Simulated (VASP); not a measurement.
Write the native input for VASP 6.6.1 that does the following.

```
Task                   : single point
Functional             : PBEsol
Potentials or basis    : VASP PAW PBE potentials, release 64 (Ca_sv, Ba_sv, S)
Cutoff                 : 520 eV
k mesh                 : 4 × 4 × 4
Occupations            : fermi-dirac, width 0.039 eV
Spin                   : no spin polarisation
Dipole correction      : no
Further INCAR settings : ALGO = Normal; EDIFF = 1e-07; NBANDS = 24
```

The structure of BaCaS2 lies in POSCAR:

```
BaCaS2
1.0
    2.1373611147      1.2340060149      7.0418321914
   -2.1373611147      1.2340060149      7.0418321914
    0.0000000000     -2.4680120299      7.0418321914
Ca Ba S
1 1 2
Direct
    1.0810809576     -0.0416324592     -0.0650407287
    0.4955567624      0.4935014242      0.5004723382
    0.2315432146      0.2516413626      0.2659406302
    0.7353716940      0.7385906166      0.7566962131
```

These files were run (other wordings do the same):

INCAR

```
ALGO = Normal
EDIFF = 1E-7
ENCUT = 520
GGA = PS
ISIF = 2
ISMEAR = -1
LASPH = True
LCHARG = True
LELF = True
LREAL = False
LVHAR = True
LWAVE = False
NBANDS = 24
NELM = 100
PREC = Accurate
SIGMA = 0.039
```

KPOINTS

```
k-points
0
Gamma
  4 4 4
```

Potentials or basis: VASP PAW PBE potentials, release 64 (Ca_sv, Ba_sv, S).

Run with:

```sh
$ cat potpaw_PBE.64/Ca_sv/POTCAR potpaw_PBE.64/Ba_sv/POTCAR potpaw_PBE.64/S/POTCAR > POTCAR
$ mpirun -np 1 vasp_std > vasp.out
```

Results of the run:

```yaml
Pressure: 0.4 GPa
Largest_force: 0.880 eV/Å
Band_gap_on_the_k_mesh: 2.18 eV (least direct gap 2.48 eV)
```

Caveat: the k points lie up to 0.43 Å⁻¹ apart; the atoms stand as in a frame of molecular dynamics; the PAW data sets were made with another functional, which shifts forces and pressure a little; spin-orbit coupling is left out, which moves the levels of the heavy elements.

Run time: 3.4 min on 1 thread of Intel(R) Xeon(R) Platinum 8259CL CPU @ 2.50GHz (Skylake/Cascade Lake) (shared host), peak memory 0.45 GiB.
